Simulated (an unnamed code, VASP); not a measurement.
**Two plane-wave programs on CoO**

INCAR

```
SYSTEM = CoO
ALGO = Normal ; EDIFF = 1E-7
ENCUT = 520 ; GGA = PS
ISIF = 2 ; ISMEAR = 0
LASPH = .True. ; LCHARG = .False.
LREAL = .False. ; LWAVE = .False.
NBANDS = 14 ; NELM = 100
PREC = Accurate ; SIGMA = 0.1
```

Contents of KPOINTS:

```
k-points
0
Gamma
  18 18 18
  0 0 0
```

Contents of POSCAR:

```
CoO
1.0
    1.5054695445      0.8691832468      2.4399269062
   -1.5054695445      0.8691832468      2.4399269062
    0.0000000000     -1.7383664936      2.4399269062
Co O
1 1
Direct
    0.0000000000      0.0000000000      0.0000000000
    0.5000000000      0.5000000000      0.5000000000
```

Input for the unnamed code:

```yaml
crystal:
  lattice:
    - [1.5054695445, 0.8691832468, 2.4399269062]
    - [-1.5054695445, 0.8691832468, 2.4399269062]
    - [0.0, -1.7383664936, 2.4399269062]
  atoms:
    - { symbol: Co, position: [0.0, 0.0, 0.0] }
    - { symbol: O, position: [0.5, 0.5, 0.5] }
basis:
  ecutwfc: 420
kpoints:
  mp_grid: { grid: [18, 18, 18] }
hamiltonian:
  xc: pbesol
scf:
  occupations: { method: gaussian, width: 0.1 }
  lower_state_search: "off"
output:
  forces: true
  stress: true
  eigenvalues: true
```

Alike in both runs: task single point; functional PBEsol; k mesh 18 × 18 × 18; occupations gaussian, width 0.1 eV; no spin polarisation.

```csv
,VASP,unnamed code
version,VASP 6.6.1,unnamed code
potentials or method,"VASP PAW PBE potentials, release 64 (Co, O)","scalar-relativistic, plane waves, PAW"
plane-wave cutoff (eV),520,420
valence electrons in the cell,15,23
```

The unnamed code gave:

| Quantity | Value |
| --- | --- |
| gap on the k mesh at the Fermi level (eV) | none |
| pressure (GPa) | -27.3 |
| traceless stress, the component that is largest in VASP (GPa) | 0.26 |

Q: Which values does VASP return?

A: gap on the k mesh at the Fermi level (eV): none; pressure (GPa): -27.5; traceless stress, the component that is largest in VASP (GPa): 0.27.

VASP's potentials were made for PBE, not for PBEsol. A gap of «none» marks a metal or a gap that the smearing closes. The functional is the same, so the differences come from potentials, cutoffs and numerics. VASP's potentials hold 15 valence electrons a cell and the unnamed code's 23, so a difference there can come from the potentials and not from the codes.

Cost of the runs:

- unnamed code: 5.3 s of wall time on 1 thread of an Intel Xeon 6975P-C (Granite Rapids), started by `dft run input.yaml --threads 1 --pin off --max-ram 2560MiB --backend cpu --events-out ev --progress --plain --runs-dir out`.

Each time is that of a single run on a shared host, so it is rough. A run may also have computed things that aren't shown. The unnamed code was a development build. These times show the scale of the cost.
